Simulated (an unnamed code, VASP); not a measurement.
**BaTe in VASP and in the unnamed code**

```
Ba Te
1.0
     0.00000    3.46174    3.54988
     3.46174    0.00000    3.54988
     3.46174    3.46174    0.00000
Ba Te
1 1
Direct
  0.00000 0.00000 0.00000
  0.50000 0.50000 0.50000
```

Change from the starting cell: epitaxial_xy strain -2.0%.

Alike in both runs: task single point; functional HSE06; k mesh 4 × 4 × 4; no spin polarisation.

|  | VASP | unnamed code |
| --- | --- | --- |
| version | VASP 6.6.1 | unnamed code |
| potentials or method | VASP PAW PBE potentials, release 64 (Ba_sv, Te) | plane waves, PAW |
| plane-wave cutoff (eV) | 520 | 420 |
| occupations | gaussian, width 0.01 eV | fixed |
| valence electrons in the cell | 16 | 26 |

```tsv
	VASP	unnamed code	unnamed code less VASP
gap on the k mesh at the Fermi level (eV)	2.20	2.25	+0.057
pressure (GPa)	1.2	1.0	-0.24
traceless stress, the component that is largest in VASP (GPa)	-1.17	-1.12	+0.052
```

VASP's potentials hold 16 valence electrons a cell and the unnamed code's 26, so a difference there can come from the potentials and not from the codes. The unnamed code's warnings: stress exchange threshold loose, stress scf threshold loose.

Spin-orbit coupling is off throughout.

Time and hardware:

|  | VASP | unnamed code |
| --- | --- | --- |
| wall time | not given | 116 s |
| run on | 1 core | 2 threads |
| processor | Intel Xeon Platinum 8488C (Sapphire Rapids) | not recorded |
| launch command | `mpirun -np 1 vasp_std > vasp.out` | `dft run input.yaml --threads 2 --pin off --max-ram 2211MiB --backend cpu --events-out ev --progress --plain --runs-dir out` |

Each time is that of a single run on a host shared with other jobs, which can slow it. A run may also have computed things that aren't shown. The unnamed code was a development build. These times show the scale of the cost.
